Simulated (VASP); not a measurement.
Write the native input for VASP 6.6.1 that does the following.

* Task: relaxation of cell and atoms
* Functional: r2SCAN
* Potentials or basis: VASP PAW PBE potentials, release 64 (Cr_pv, O)
* Cutoff: 770 eV
* k mesh: 12 × 12 × 1
* Occupations: fermi-dirac, width 0.02 eV
* Spin: no spin polarisation
* Dipole correction: yes
* Further INCAR settings: ALGO = Normal; EDIFF = 1e-07; IBRION = 2; EDIFFG = -0.005; NSW = 80; ISIF = 3

System: CrO2, a slab with vacuum.

```xyz
3
Lattice="2.6202 0.0000 0.0000 -1.3101 2.2691 0.0000 0.0000 0.0000 28.8148" Properties=species:S:1:pos:R:3 pbc="T T T"
Cr    0.0000    1.5127    9.0000
O     1.3101    0.7564   10.1563
O     1.3101    0.7564    7.8437
```

The input as run:

POSCAR

```
CrO2
1.0
    2.6201596038      0.0000000000      0.0000000000
   -1.3100798019      2.2691247789      0.0000000000
    0.0000000000      0.0000000000     28.8147732808
Cr O
1 2
Direct
    0.3333333333      0.6666666667      0.3123397818
    0.6666666667      0.3333333333      0.3524670742
    0.6666666667      0.3333333333      0.2722124894
```

INCAR.step1

```
SYSTEM = CrO2
  PREC = Accurate
  ENCUT = 770
  ISMEAR = -1
  SIGMA = 0.02
  LREAL = .FALSE.
  LASPH = .TRUE.
  NELM = 120
  LDIPOL = .TRUE.
  IDIPOL = 3
  DIPOL = 0.5 0.5 0.312
  GGA = PE
  ALGO = Normal
  EDIFF = 1E-5
  LWAVE = .TRUE.
  LCHARG = .FALSE.
  GGA_COMPAT = .FALSE.
  IBRION = 2
  ISIF = 3
  EDIFFG = -0.005
  NELMIN = 4
  NSW = 100
  NELMDL = -8
  LATTICE_CONSTRAINTS = .TRUE. .TRUE. .FALSE.
```

INCAR.step2

```
SYSTEM = CrO2
  PREC = Accurate
  ENCUT = 770
  EDIFF = 1E-7
  ISMEAR = -1
  SIGMA = 0.02
  LREAL = .FALSE.
  LASPH = .TRUE.
  NELM = 120
  ALGO = Normal
  ISIF = 3
  LWAVE = .FALSE.
  LCHARG = .FALSE.
  LDIPOL = .TRUE.
  IDIPOL = 3
  DIPOL = 0.5 0.5 0.312
  METAGGA = R2SCAN
  LMIXTAU = .TRUE.
  IBRION = 2
  NSW = 80
  EDIFFG = -0.005
  ISTART = 1
  GGA_COMPAT = .FALSE.
  NELMIN = 4
  LATTICE_CONSTRAINTS = .TRUE. .TRUE. .FALSE.
```

KPOINTS

```
regular mesh
0
G
  12 12 1
  0 0 0
```

Potentials or basis: VASP PAW PBE potentials, release 64 (Cr_pv, O).

Command:

```sh
$ cat potpaw_PBE.64/Cr_pv/POTCAR potpaw_PBE.64/O/POTCAR > POTCAR
$ cp INCAR.step1 INCAR
$ mpirun -np 1 vasp_std > vasp.out
$ cp INCAR.step2 INCAR
$ mpirun -np 1 vasp_std > vasp.out
```

It gave:

```yaml
Relaxed_cell: a = 2.607 Å, b = 2.607 Å, c = 28.815 Å, α = 90.00°, β = 90.00°, γ = 120.00°
Space_group_after_relaxing_to_0.1_Å: P-6m2 (No. 187)
Energy_gained_by_relaxing: 2.4 meV/atom
Ionic_steps: 7
Largest_force_after_relaxing: 0.005 eV/Å
Band_gap_on_the_k_mesh: 0.41 eV (least direct gap 1.63 eV)
```

Caveat: semilocal functionals underestimate gaps, and a narrow one can read as zero; the PAW data sets were made with another functional, which shifts forces and pressure a little; the run has no spin polarisation.

It took 33 min on 1 thread of Intel(R) Xeon(R) 6975P-C (Granite Rapids), on a shared host, peak memory 0.6 GiB.
